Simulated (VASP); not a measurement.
# Ni (Fm-3m) in VASP: single point with r2SCAN

Aim: the single point of Ni with r2SCAN.

Everything below comes from runs of VASP 6.6.1. Logs are shortened: lines on timing, memory, paths and dates and some standing lists are left out, and cuts for length are marked.

**1. The cell of the first run**

The structure is cubic, space group Fm-3m (No. 225). The conventional cell has a = 3.530 Å, b = 3.530 Å, c = 3.530 Å, α = 90.00°, β = 90.00°, γ = 90.00°. Ni (site symmetry m-3m) has 12 Ni at 2.50 Å within 3.3 Å.

**2. Single point, r2SCAN, collinear spin, ferromagnetic start**

File POSCAR:

```
Ni
1.0
    0.0000000000      1.7651000000      1.7651000000
    1.7651000000      0.0000000000      1.7651000000
    1.7651000000      1.7651000000      0.0000000000
Ni
1
Direct
    0.0000000000      0.0000000000      0.0000000000
```

File INCAR.step1:

```
SYSTEM = Ni
ALGO = Normal
EDIFF = 1E-5
ENCUT = 660
GGA = PE
GGA_COMPAT = .FALSE.
ISMEAR = -1
ISPIN = 2
LASPH = .TRUE.
LCHARG = .FALSE.
LMAXMIX = 4
LREAL = .FALSE.
LWAVE = .TRUE.
MAGMOM = 2
NBANDS = 15
NELM = 200
PREC = Accurate
SIGMA = 0.1
```

File INCAR.step2:

```
SYSTEM = Ni
ALGO = Normal
EDIFF = 1E-6
ENCUT = 660
GGA_COMPAT = .FALSE.
ISIF = 2
ISMEAR = -1
ISPIN = 2
ISTART = 1
LASPH = .TRUE.
LCHARG = .TRUE.
LELF = .TRUE.
LMAXMIX = 4
LMIXTAU = .TRUE.
LORBIT = 11
LREAL = .FALSE.
LVHAR = .TRUE.
LWAVE = .FALSE.
MAGMOM = 2
METAGGA = R2SCAN
NBANDS = 15
NELM = 200
PREC = Accurate
SIGMA = 0.1
```

File KPOINTS:

```
k-points
0
G
  13 13 13
  0 0 0
```

Potentials or basis: VASP PAW PBE potentials, release 64 (Ni).

Run with:

```
> cat potpaw_PBE.64/Ni/POTCAR > POTCAR
> cp INCAR.step1 INCAR
> mpirun -np 1 vasp_std > vasp.out
> cp INCAR.step2 INCAR
> mpirun -np 1 vasp_std > vasp.out
```

OUTCAR:

```text
SYSTEM = Ni
   EDIFF = 1E-6
   ENCUT = 660
   ISIF = 2
   ISMEAR = -1
   ISPIN = 2
   ISTART = 1
   LASPH = .TRUE.
   LORBIT = 11
   LREAL = .FALSE.
   METAGGA = R2SCAN
   NELM = 200
   PREC = Accurate

 ion  position               nearest neighbor table
   1  0.000  0.000  0.000-

  LATTYP: Found a face centered cubic cell.
 ALAT       =     3.5302000000

  Lattice vectors:

 A1 = (   0.0000000000,   1.7651000000,   1.7651000000)
 A2 = (   1.7651000000,   0.0000000000,   1.7651000000)
 A3 = (   1.7651000000,   1.7651000000,   0.0000000000)

Analysis of symmetry for initial positions (statically):
=====================================================================
 Subroutine PRICEL returns:
 Original cell was already a primitive cell.

 Routine SETGRP: Setting up the symmetry group for a
 face centered cubic supercell.

 Subroutine GETGRP returns: Found 48 space group operations
 (whereof 48 operations were pure point group operations)
 out of a pool of 48 trial point group operations.

The static configuration has the point symmetry O_h .

Analysis of symmetry for dynamics (positions and initial velocities):
=====================================================================
 Subroutine PRICEL returns:
 Original cell was already a primitive cell.

 Routine SETGRP: Setting up the symmetry group for a
 face centered cubic supercell.

 Subroutine GETGRP returns: Found 48 space group operations
 (whereof 48 operations were pure point group operations)
 out of a pool of 48 trial point group operations.

The dynamic configuration has the point symmetry O_h .

Analysis of structural, dynamic, and magnetic symmetry:
=====================================================================
 Subroutine PRICEL returns:
 Original cell was already a primitive cell.

 Routine SETGRP: Setting up the symmetry group for a
 face centered cubic supercell.

 Subroutine GETGRP returns: Found 48 space group operations
 (whereof 48 operations were pure point group operations)
 out of a pool of 48 trial point group operations.

The overall configuration has the point symmetry O_h .

 Subroutine INISYM returns: Found 48 space group operations
 (whereof 48 operations are pure point group operations),
 and found     1 'primitive' translations

----------------------------------------------------------------------------------------

                                     Primitive cell

  volume of cell :      10.9986

  direct lattice vectors                    reciprocal lattice vectors
     0.000000000  1.765100000  1.765100000    -0.283270070  0.283270070  0.283270070
     1.765100000  0.000000000  1.765100000     0.283270070 -0.283270070  0.283270070
     1.765100000  1.765100000  0.000000000     0.283270070  0.283270070 -0.283270070

  length of vectors
     2.496228359  2.496228359  2.496228359     0.490638153  0.490638153  0.490638153

  position of ions in fractional coordinates (direct lattice)
     0.000000000  0.000000000  0.000000000

  ion indices of the primitive-cell ions
   primitive index   ion index
                 1           1

----------------------------------------------------------------------------------------

 KPOINTS: k-points

Automatic generation of k-mesh.
 Grid dimensions read from file:
 generate k-points for:   13   13   13

 Generating k-lattice:

  Cartesian coordinates                     Fractional coordinates (reciprocal lattice)
    -0.021790005  0.021790005  0.021790005     0.076923077  0.000000000  0.000000000
     0.021790005 -0.021790005  0.021790005     0.000000000  0.076923077  0.000000000
     0.021790005  0.021790005 -0.021790005     0.000000000  0.000000000  0.076923077

  Length of vectors
     0.037741396  0.037741396  0.037741396

  Shift w.r.t. Gamma in fractional coordinates (k-lattice)
     0.000000000  0.000000000  0.000000000

 Subroutine IBZKPT returns following result:
 ===========================================

 Found     84 irreducible k-points:

 Following reciprocal coordinates:
            Coordinates               Weight
  0.000000  0.000000  0.000000      1.000000
  0.076923  0.000000  0.000000      8.000000
  0.153846  0.000000  0.000000      8.000000
  0.230769  0.000000  0.000000      8.000000
  0.307692  0.000000  0.000000      8.000000
  0.384615  0.000000  0.000000      8.000000
[... 16 lines left out ...]
  0.384615  0.153846  0.000000     24.000000
  0.461538  0.153846  0.000000     24.000000
 [... further k-points ...]
   k-points           NKPTS =     84   k-points in BZ     NKDIM =     84   number of bands    NBANDS=     15
   number of dos      NEDOS =    301   number of ions     NIONS =      1
   total plane-waves  NPLWV =  13824
   dimension x,y,z NGX =    24 NGY =   24 NGZ =   24
   dimension x,y,z NGXF=    48 NGYF=   48 NGZF=   48
   ions per type =               1
   NGX,Y,Z   is equivalent  to a cutoff of  15.98, 15.98, 15.98 a.u.
   NGXF,Y,Z  is equivalent  to a cutoff of  31.97, 31.97, 31.97 a.u.
 SYSTEM =  Ni
   PREC   = accura    normal or accurate (medium, high low for compatibility)
   ISTART =      1    job   : 0-new  1-cont  2-samecut
   ICHARG =      0    charge: 1-file 2-atom 10-const
   ISPIN  =      2    spin polarized calculation?
   LNONCOLLINEAR =      F non collinear calculations
   LSORBIT =      F    spin-orbit coupling
   LASPH  =      T    aspherical Exc in radial PAW
   ENCUT  =  660.0 eV  48.51 Ry    6.96 a.u.   5.23  5.23  5.23*2*pi/ulx,y,z
   NELM   =    200;   NELMIN=  2; NELMDL=  0     # of ELM steps
   EDIFF  = 0.1E-05   stopping-criterion for ELM
   LREAL  =      F    real-space projection
   EDIFFG = 0.1E-04   stopping-criterion for IOM
   NSW    =      0    number of steps for IOM
   IBRION =     -1    ionic relax: 0-MD 1-quasi-New 2-CG
   NFREE  =      0    steps in history (QN), initial steepest desc. (CG)
   ISIF   =      2    stress and relaxation
   ISYM   =      2    0-nonsym 1-usesym 2-fastsym
   POTIM  = 0.5000    time-step for ionic-motion
   TEBEG  =    0.0;   TEEND  =   0.0 temperature during run
   PSTRESS=    0.0 pullay stress
   NELECT =      10.0000    total number of electrons
   NUPDOWN=      -1.0000    fix difference up-down
   EMIN   =  10.00;   EMAX   =-10.00  energy-range for DOS
   EFERMI =   0.00;   METHOD = LEGACY
   ISMEAR =    -1;   SIGMA  =   0.10  broadening in eV -4-tet -1-fermi 0-gaus
   EFERMI_NEDOS =   21; number of points for ismear=-14 and -15
   IALGO  =     38    algorithm
   IMIX   =      4    mixing-type and parameters
     AMIX     =   0.40;   BMIX     =  1.00
     AMIX_MAG =   1.60;   BMIX_MAG =  1.00
  volume/ion in A,a.u.               =      11.00        74.22
  Fermi-wavevector in a.u.,A,eV,Ry     =   1.585972  2.997053 34.222832  2.515307
  Thomas-Fermi vector in A             =   2.685355
   LORBIT       =     11    0 simple, 1 ext, 2 COOP (PROOUT), +10 PAW based schemes
   METAGGA = R2SCAN    functional components
   LHFCALC =     F    Hartree Fock is set to
   AEXX    =    0.0000 exact exchange contribution
   IVDW    =     0    specifies the selected vdW correction
   LEPSILON=     F    determine dielectric tensor
   LRPA    =     F    only Hartree local field effects (RPA)
 spin polarized calculation
  energy-cutoff  :      660.00
  volume of cell :       11.00
 maximum number of plane-waves:       440
 NGX is ok and might be reduce to    24

 number of electron      10.0000001 magnetization       0.7061947

 Free energy of the ion-electron system (eV)
  ---------------------------------------------------
  ext. energy  EPLUGINS =         0.00000000
  ---------------------------------------------------
  free energy    TOTEN  =       -11.95179546 eV

  energy without entropy =      -11.90761658  energy(sigma->0) =      -11.92970602

 E-fermi :   9.1573     XC(G=0): -14.3097

 val. band max:        9.1556631336   @ k =  -0.4615   0.3077   0.1538
 cond. band min:       9.1797458573   @ k =   0.3846   0.1538   0.0000
 fundamental gap:      0.0240827237
 Fermi energy:         9.1573269316

 spin component 1

 k-point     1 :       0.0000    0.0000    0.0000
  band No.  band energies     occupation
      1      -0.1592      1.00000
      2       6.2759      1.00000
      3       6.2759      1.00000
      4       6.2759      1.00000
      5       7.5412      1.00000
      6       7.5412      1.00000
      7      33.6083      0.00000
      8      37.6757      0.00000
      9      37.6757      0.00000
     10      37.6757      0.00000
     11      40.2653      0.00000
     12      40.2653      0.00000
     13      40.2653      0.00000
     14      43.7398      0.00000
     15      50.0869      0.00000

 k-point     2 :       0.0769    0.0000    0.0000
  band No.  band energies     occupation
      1       0.0782      1.00000
      2       6.2194      1.00000
      3       6.3260      1.00000
      4       6.3260      1.00000
      5       7.5206      1.00000
      6       7.5206      1.00000
      7      32.6052      0.00000
      8      35.3738      0.00000
      9      37.0588      0.00000
     10      37.0588      0.00000
     11      41.1536      0.00000
     12      41.1536      0.00000
     13      41.6868      0.00000
     14      45.7253      0.00000
     15      48.0478      0.00000
[... 365 lines left out ...]
      3       6.3263      1.00000
      4       6.8068      1.00000
      5       8.0648      0.99998
      6       8.4297      0.99931
      7      20.3849      0.00000
      8      29.7012      0.00000
      9      29.9938      0.00000
     10      32.7714      0.00000
     11      42.4649      0.00000
     12      43.2847      0.00000
     13      44.1987      0.00000
     14      48.4610      0.00000
     15      52.1886      0.00000

 k-point    24 :       0.4615    0.1538    0.0000
  band No.  band energies     occupation
      1       4.3268      1.00000
      2       6.0094      1.00000
      3       6.3568      1.00000
      4       6.7362      1.00000
      5       8.1537      0.99996
      6       9.7355      0.00307
      7      17.0995      0.00000
      8      28.4033      0.00000
      9      30.2038      0.00000
     10      32.3772      0.00000
     11      42.6277      0.00000
     12      42.8336      0.00000
     13      46.0042      0.00000
     14      48.6547      0.00000
     15      52.7231      0.00000

 [... further k-points ...]

 spin component 2

 k-point     1 :       0.0000    0.0000    0.0000
  band No.  band energies     occupation
      1      -0.4132      1.00000
      2       7.5741      1.00000
      3       7.5741      1.00000
      4       7.5742      1.00000
      5       8.2757      0.99985
      6       8.2758      0.99985
      7      33.3405      0.00000
      8      37.7797      0.00000
      9      37.7797      0.00000
     10      37.7797      0.00000
     11      40.5550      0.00000
     12      40.5551      0.00000
     13      40.5551      0.00000
     14      43.8082      0.00000
     15      50.6668      0.00000

 k-point     2 :       0.0769    0.0000    0.0000
  band No.  band energies     occupation
      1      -0.1737      1.00000
      2       7.5015      1.00000
      3       7.6263      1.00000
      4       7.6263      1.00000
      5       8.2554      0.99988
      6       8.2554      0.99988
      7      32.4890      0.00000
      8      35.4100      0.00000
      9      37.2117      0.00000
     10      37.2117      0.00000
     11      41.3884      0.00000
     12      41.3884      0.00000
     13      41.8500      0.00000
     14      45.8689      0.00000
     15      48.5165      0.00000
[... 365 lines left out ...]
      3       7.2253      1.00000
      4       7.8082      1.00000
      5       9.1797      0.44419
      6       9.4078      0.07551
      7      20.6566      0.00000
      8      29.7401      0.00000
      9      30.1786      0.00000
     10      32.9611      0.00000
     11      42.7344      0.00000
     12      43.4026      0.00000
     13      44.4289      0.00000
     14      49.0413      0.00000
     15      54.6504      0.00000

 k-point    24 :       0.4615    0.1538    0.0000
  band No.  band energies     occupation
      1       4.8418      1.00000
      2       6.5826      1.00000
      3       7.3269      1.00000
      4       7.6650      1.00000
      5       9.3507      0.12630
      6      10.4201      0.00000
      7      17.4933      0.00000
      8      28.4800      0.00000
      9      30.3836      0.00000
     10      32.5260      0.00000
     11      42.7638      0.00000
     12      43.0623      0.00000
     13      46.2366      0.00000
     14      49.4116      0.00000
     15      55.1593      0.00000

 [... further k-points ...]
[... 5 lines left out ...]
  --------------------------------------------------------------------------------------
  -------------------------------------------------------------------------------------
  Total       -0.5821866     -0.5821866     -0.5821866     -0.0000000     -0.0000000     -0.0000000
  in kB      -84.8076126    -84.8076126    -84.8076126     -0.0000000     -0.0000000     -0.0000000
  external PRESSURE =     -84.8076126 kB  Pullay stress =       0.0000000 kB

 VOLUME and BASIS-vectors are now :
 -----------------------------------------------------------------------------
  energy-cutoff  :      660.00
  volume of cell :       11.00
      direct lattice vectors                 reciprocal lattice vectors
     0.000000000  1.765100000  1.765100000    -0.283270070  0.283270070  0.283270070
     1.765100000  0.000000000  1.765100000     0.283270070 -0.283270070  0.283270070
     1.765100000  1.765100000  0.000000000     0.283270070  0.283270070 -0.283270070

 POSITION                                       TOTAL-FORCE (eV/Angst)
 -----------------------------------------------------------------------------------
      0.00000      0.00000      0.00000        -0.000000     -0.000000     -0.000000
 -----------------------------------------------------------------------------------
    total drift:                               -0.000000      0.000000     -0.000000

  FREE ENERGIE OF THE ION-ELECTRON SYSTEM (eV)
  ---------------------------------------------------
  free  energy   TOTEN  =       -11.9517954589 eV

  energy  without entropy=      -11.9076165824  energy(sigma->0) =      -11.92970602

 total charge

# of ion       s       p       d       tot
------------------------------------------
    1        0.508   0.508   8.310   9.326

 magnetization (x)

# of ion       s       p       d       tot
------------------------------------------
    1       -0.011  -0.041   0.783   0.731
```

Wall time 2.3 min (1 thread of Intel Xeon 8481C, shared host); peak memory 0.18 GiB.

Results:

* Free energy: -11.9518 eV
* Pressure: -8.5 GPa
* Net moment: 0.71 μB per cell
* Site moments: Ni +0.73 μB
* Valence electrons inside the program's atomic spheres: Ni 9.33

Caveat: the cell stands under tension; the PAW data sets were made with another functional, which shifts forces and pressure a little.
